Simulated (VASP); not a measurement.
# MgSe (F-43m) in VASP: notebook

Runs on MgSe. Level: PBEsol. Tasks: single point.

All numbers are computed with VASP 6.6.1; they aren't measurements. Logs are shortened: lines on timing, memory, paths and dates and some standing lists are left out, and cuts for length are marked.

### Step 1. The cell of the first run

The structure is cubic, space group F-43m (No. 216). The conventional cell has a = 5.910 Å, b = 5.910 Å, c = 5.910 Å, α = 90.00°, β = 90.00°, γ = 90.00°. Within 3.4 Å of Mg (site symmetry -43m) lie 4 Se at 2.56 Å. Within 3.4 Å of Se (site symmetry -43m) lie 4 Mg at 2.56 Å.

### Step 2. Single point, PBEsol

INCAR

```
SYSTEM = MgSe
  PREC = Accurate
  ENCUT = 600
  EDIFF = 1E-6
  ISMEAR = 0
  SIGMA = 0.1
  LREAL = .FALSE.
  LASPH = .TRUE.
  NELM = 120
  ALGO = Normal
  ISIF = 2
  LWAVE = .FALSE.
  LCHARG = .FALSE.
  GGA = PS
  NBANDS = 11
  GGA_COMPAT = .FALSE.
```

KPOINTS

```
Automatic mesh
0
G
  6 6 6
  0 0 0
```

POSCAR

```
MgSe
1.0
    0.0000000000      2.9550000000      2.9550000000
    2.9550000000      0.0000000000      2.9550000000
    2.9550000000      2.9550000000      0.0000000000
Mg Se
1 1
Direct
    0.0000000000      0.0000000000      0.0000000000
    0.2500000000      0.2500000000      0.2500000000
```

Potentials or basis: VASP PAW PBE potentials, release 64 (Mg, Se).

The run is started by

```bash
$ cat potpaw_PBE.64/Mg/POTCAR potpaw_PBE.64/Se/POTCAR > POTCAR
$ mpirun -np 1 vasp_std > vasp.out
```

OUTCAR:

```text
SYSTEM = MgSe
   PREC = Accurate
   ENCUT = 600
   EDIFF = 1E-6
   ISMEAR = 0
   LREAL = .FALSE.
   LASPH = .TRUE.
   NELM = 120
   ISIF = 2
   GGA = PS

 ion  position               nearest neighbor table
   1  0.000  0.000  0.000-   2 2.56   2 2.56   2 2.56   2 2.56
   2  0.250  0.250  0.250-   1 2.56   1 2.56   1 2.56   1 2.56

  LATTYP: Found a face centered cubic cell.
 ALAT       =     5.9100000000

  Lattice vectors:

 A1 = (   0.0000000000,   2.9550000000,   2.9550000000)
 A2 = (   2.9550000000,   0.0000000000,   2.9550000000)
 A3 = (   2.9550000000,   2.9550000000,   0.0000000000)

Analysis of symmetry for initial positions (statically):
=====================================================================
 Subroutine PRICEL returns:
 Original cell was already a primitive cell.

 Routine SETGRP: Setting up the symmetry group for a
 face centered cubic supercell.

 Subroutine GETGRP returns: Found 24 space group operations
 (whereof 24 operations were pure point group operations)
 out of a pool of 48 trial point group operations.

The static configuration has the point symmetry T_d .

Analysis of symmetry for dynamics (positions and initial velocities):
=====================================================================
 Subroutine PRICEL returns:
 Original cell was already a primitive cell.

 Routine SETGRP: Setting up the symmetry group for a
 face centered cubic supercell.

 Subroutine GETGRP returns: Found 24 space group operations
 (whereof 24 operations were pure point group operations)
 out of a pool of 48 trial point group operations.

The dynamic configuration has the point symmetry T_d .

 Subroutine INISYM returns: Found 24 space group operations
 (whereof 24 operations are pure point group operations),
 and found     1 'primitive' translations

----------------------------------------------------------------------------------------

                                     Primitive cell

  volume of cell :      51.6063

  direct lattice vectors                    reciprocal lattice vectors
     0.000000000  2.955000000  2.955000000    -0.169204738  0.169204738  0.169204738
     2.955000000  0.000000000  2.955000000     0.169204738 -0.169204738  0.169204738
     2.955000000  2.955000000  0.000000000     0.169204738  0.169204738 -0.169204738

  length of vectors
     4.179001077  4.179001077  4.179001077     0.293071203  0.293071203  0.293071203

  position of ions in fractional coordinates (direct lattice)
     0.000000000  0.000000000  0.000000000
     0.250000000  0.250000000  0.250000000

  ion indices of the primitive-cell ions
   primitive index   ion index
                 1           1
                 2           2

----------------------------------------------------------------------------------------

 KPOINTS: Automatic mesh

Automatic generation of k-mesh.
 Grid dimensions read from file:
 generate k-points for:    6    6    6

 Generating k-lattice:

  Cartesian coordinates                     Fractional coordinates (reciprocal lattice)
    -0.028200790  0.028200790  0.028200790     0.166666667  0.000000000  0.000000000
     0.028200790 -0.028200790  0.028200790     0.000000000  0.166666667  0.000000000
     0.028200790  0.028200790 -0.028200790     0.000000000  0.000000000  0.166666667

  Length of vectors
     0.048845200  0.048845200  0.048845200

  Shift w.r.t. Gamma in fractional coordinates (k-lattice)
     0.000000000  0.000000000  0.000000000

 Subroutine IBZKPT returns following result:
 ===========================================

 Found     16 irreducible k-points:

 Following reciprocal coordinates:
            Coordinates               Weight
  0.000000  0.000000  0.000000      1.000000
  0.166667  0.000000  0.000000      8.000000
  0.333333  0.000000  0.000000      8.000000
  0.500000  0.000000  0.000000      4.000000
  0.166667  0.166667  0.000000      6.000000
  0.333333  0.166667  0.000000     24.000000
[... 8 lines left out ...]
 -0.333333  0.333333  0.166667     24.000000
 -0.333333  0.500000  0.166667     12.000000
   k-points           NKPTS =     16   k-points in BZ     NKDIM =     16   number of bands    NBANDS=     11
   number of dos      NEDOS =    301   number of ions     NIONS =      2
   total plane-waves  NPLWV =  46656
   dimension x,y,z NGX =    36 NGY =   36 NGZ =   36
   dimension x,y,z NGXF=    72 NGYF=   72 NGZF=   72
   ions per type =               1   1
   NGX,Y,Z   is equivalent  to a cutoff of  14.32, 14.32, 14.32 a.u.
   NGXF,Y,Z  is equivalent  to a cutoff of  28.64, 28.64, 28.64 a.u.
 SYSTEM =  MgSe
   PREC   = accura    normal or accurate (medium, high low for compatibility)
   ISTART =      0    job   : 0-new  1-cont  2-samecut
   ICHARG =      2    charge: 1-file 2-atom 10-const
   ISPIN  =      1    spin polarized calculation?
   LNONCOLLINEAR =      F non collinear calculations
   LSORBIT =      F    spin-orbit coupling
   LASPH  =      T    aspherical Exc in radial PAW
   ENCUT  =  600.0 eV  44.10 Ry    6.64 a.u.   8.35  8.35  8.35*2*pi/ulx,y,z
   NELM   =    120;   NELMIN=  2; NELMDL= -5     # of ELM steps
   EDIFF  = 0.1E-05   stopping-criterion for ELM
   LREAL  =      F    real-space projection
[... 7 lines left out ...]
   TEBEG  =    0.0;   TEEND  =   0.0 temperature during run
   PSTRESS=    0.0 pullay stress
   NELECT =       8.0000    total number of electrons
   NUPDOWN=      -1.0000    fix difference up-down
   EMIN   =  10.00;   EMAX   =-10.00  energy-range for DOS
   EFERMI =   0.00;   METHOD = LEGACY
   ISMEAR =     0;   SIGMA  =   0.10  broadening in eV -4-tet -1-fermi 0-gaus
   EFERMI_NEDOS =   21; number of points for ismear=-14 and -15
   IALGO  =     38    algorithm
   IMIX   =      4    mixing-type and parameters
     AMIX     =   0.40;   BMIX     =  1.00
     AMIX_MAG =   1.60;   BMIX_MAG =  1.00
  volume/ion in A,a.u.               =      25.80       174.13
  Fermi-wavevector in a.u.,A,eV,Ry     =   0.879436  1.661892 10.522839  0.773407
  Thomas-Fermi vector in A             =   1.999659
   LORBIT       =      0    0 simple, 1 ext, 2 COOP (PROOUT), +10 PAW based schemes
   GGA     = PS    functional components
   LHFCALC =     F    Hartree Fock is set to
   AEXX    =    0.0000 exact exchange contribution
   IVDW    =     0    specifies the selected vdW correction
   LEPSILON=     F    determine dielectric tensor
   LRPA    =     F    only Hartree local field effects (RPA)
 non-spin polarized calculation
 Gauss-broadening in eV      SIGMA  =   0.10
  energy-cutoff  :      600.00
  volume of cell :       51.61
 maximum number of plane-waves:      1759
 NGX is ok and might be reduce to    36
   NGX = 17   NGY = 17   NGZ = 17

 number of electron       8.0000000 magnetization

 Free energy of the ion-electron system (eV)
  ---------------------------------------------------
  ext. energy  EPLUGINS =         0.00000000
  ---------------------------------------------------
  free energy    TOTEN  =        -8.00342573 eV

  energy without entropy =       -8.00342573  energy(sigma->0) =       -8.00342573

 E-fermi :   1.1525     XC(G=0):  -8.4245

 val. band max:        0.6915169443   @ k =   0.0000   0.0000   0.0000
 cond. band min:       3.2712921691   @ k =   0.0000   0.0000   0.0000
 fundamental gap:      2.5797752249
 Fermi energy:         1.1524549790

 k-point     1 :       0.0000    0.0000    0.0000
  band No.  band energies     occupation
      1     -10.9926      2.00000
      2       0.6915      2.00000
      3       0.6915      2.00000
      4       0.6915      2.00000
      5       3.2713      0.00000
      6       7.7942      0.00000
      7       7.7942      0.00000
      8       7.7942      0.00000
      9      10.9837      0.00000
     10      10.9837      0.00000
     11      12.3533      0.00000

 k-point     2 :       0.1667    0.0000    0.0000
  band No.  band energies     occupation
      1     -10.8608      2.00000
      2      -0.5335      2.00000
      3       0.5872      2.00000
      4       0.5872      2.00000
      5       4.3801      0.00000
      6       7.6036      0.00000
      7       8.0525      0.00000
      8       8.0525      0.00000
      9      10.2574      0.00000
     10      10.2574      0.00000
     11      11.9723      0.00000

 k-point     3 :       0.3333    0.0000    0.0000
  band No.  band energies     occupation
      1     -10.5693      2.00000
      2      -2.0214      2.00000
      3       0.4003      2.00000
      4       0.4003      2.00000
      5       4.9404      0.00000
      6       7.8376      0.00000
      7       7.8376      0.00000
      8       8.3465      0.00000
      9      11.1439      0.00000
     10      11.1439      0.00000
     11      11.3597      0.00000

 k-point     4 :       0.5000    0.0000    0.0000
  band No.  band energies     occupation
      1     -10.4060      2.00000
      2      -2.6201      2.00000
      3       0.3158      2.00000
      4       0.3158      2.00000
      5       4.8795      0.00000
      6       7.5722      0.00000
      7       7.5722      0.00000
      8       8.7720      0.00000
      9      12.2531      0.00000
     10      13.5294      0.00000
     11      13.5294      0.00000

 k-point     5 :       0.1667    0.1667    0.0000
  band No.  band energies     occupation
      1     -10.8170      2.00000
      2      -0.5206      2.00000
      3       0.3486      2.00000
      4       0.3486      2.00000
      5       4.7988      0.00000
      6       6.8759      0.00000
      7       8.5754      0.00000
      8       8.5754      0.00000
      9       8.7772      0.00000
     10      11.4365      0.00000
     11      13.9534      0.00000
[... 99 lines left out ...]
 k-point    13 :       0.5000    0.5000    0.0000
  band No.  band energies     occupation
      1     -10.2147      2.00000
      2      -2.3270      2.00000
      3      -0.4542      2.00000
      4      -0.4542      2.00000
      5       3.9612      0.00000
      6       5.5261      0.00000
      7      11.4558      0.00000
      8      11.9937      0.00000
      9      11.9937      0.00000
     10      14.3613      0.00000
     11      14.3614      0.00000

 k-point    14 :       0.5000    0.3333    0.1667
  band No.  band energies     occupation
      1     -10.3705      2.00000
      2      -1.9540      2.00000
      3      -0.7550      2.00000
      4      -0.0916      2.00000
      5       5.7919      0.00000
      6       6.9620      0.00000
      7       7.4536      0.00000
      8       9.8533      0.00000
      9      10.6413      0.00000
     10      13.0071      0.00000
     11      14.4609      0.00000

 k-point    15 :      -0.3333    0.3333    0.1667
  band No.  band energies     occupation
      1     -10.2598      2.00000
      2      -2.0575      2.00000
      3      -1.1222      2.00000
      4      -0.3096      2.00000
      5       5.9198      0.00000
      6       6.9195      0.00000
      7       8.5296      0.00000
      8       9.3147      0.00000
      9      10.7933      0.00000
     10      12.8093      0.00000
     11      14.4071      0.00000

 k-point    16 :      -0.3333    0.5000    0.1667
  band No.  band energies     occupation
      1     -10.2098      2.00000
      2      -2.0307      2.00000
      3      -1.0028      2.00000
      4      -0.6973      2.00000
      5       5.1331      0.00000
      6       6.8037      0.00000
      7       9.1330      0.00000
      8       9.5682      0.00000
      9      12.1767      0.00000
     10      13.6403      0.00000
     11      14.3007      0.00000

------------------------ aborting loop because EDIFF is reached ----------------------------------------

  FORCE on cell =-STRESS in cart. coord.  units (eV):
  Direction    XX          YY          ZZ          XY          YZ          ZX
  --------------------------------------------------------------------------------------
  -------------------------------------------------------------------------------------
  Total        0.2192401      0.2192401      0.2192401      0.0000000      0.0000000     -0.0000000
  in kB        6.8065677      6.8065677      6.8065677      0.0000000      0.0000000     -0.0000000
  external PRESSURE =       6.8065677 kB  Pullay stress =       0.0000000 kB

 VOLUME and BASIS-vectors are now :
 -----------------------------------------------------------------------------
  energy-cutoff  :      600.00
  volume of cell :       51.61
      direct lattice vectors                 reciprocal lattice vectors
     0.000000000  2.955000000  2.955000000    -0.169204738  0.169204738  0.169204738
     2.955000000  0.000000000  2.955000000     0.169204738 -0.169204738  0.169204738
     2.955000000  2.955000000  0.000000000     0.169204738  0.169204738 -0.169204738

 POSITION                                       TOTAL-FORCE (eV/Angst)
 -----------------------------------------------------------------------------------
      0.00000      0.00000      0.00000        -0.000000      0.000000      0.000000
      1.47750      1.47750      1.47750         0.000000     -0.000000     -0.000000
 -----------------------------------------------------------------------------------
    total drift:                                0.000000      0.000000      0.000000

  FREE ENERGIE OF THE ION-ELECTRON SYSTEM (eV)
  ---------------------------------------------------
  free  energy   TOTEN  =        -8.0034257257 eV

  energy  without entropy=       -8.0034257257  energy(sigma->0) =       -8.00342573
```

Run time: 8.5 s. Hardware: 1 thread of AMD EPYC 9R45 (Zen 5), shared host; peak memory 0.18 GiB.

What came out:

```yaml
Free_energy: -8.0034 eV
Pressure: 0.7 GPa
Band_gap_on_the_k_mesh: 2.58 eV
```

Levels at points of the mesh, in eV from the valence-band top:
```
           k point  band 1  band 2  band 3  band 4  band 5  band 6  band 7  band 8
(0.00, 0.00, 0.00)  -11.68    0.00    0.00    0.00    2.58    7.10    7.10    7.10
(0.50, 0.00, 0.00)  -11.10   -3.31   -0.38   -0.38    4.19    6.88    6.88    8.08
(0.50, 0.50, 0.00)  -10.91   -3.02   -1.15   -1.15    3.27    4.83   10.76   11.30
```

Caveat: the PAW data sets were made with another functional, which shifts forces and pressure a little.

[end of part 1 of 2]
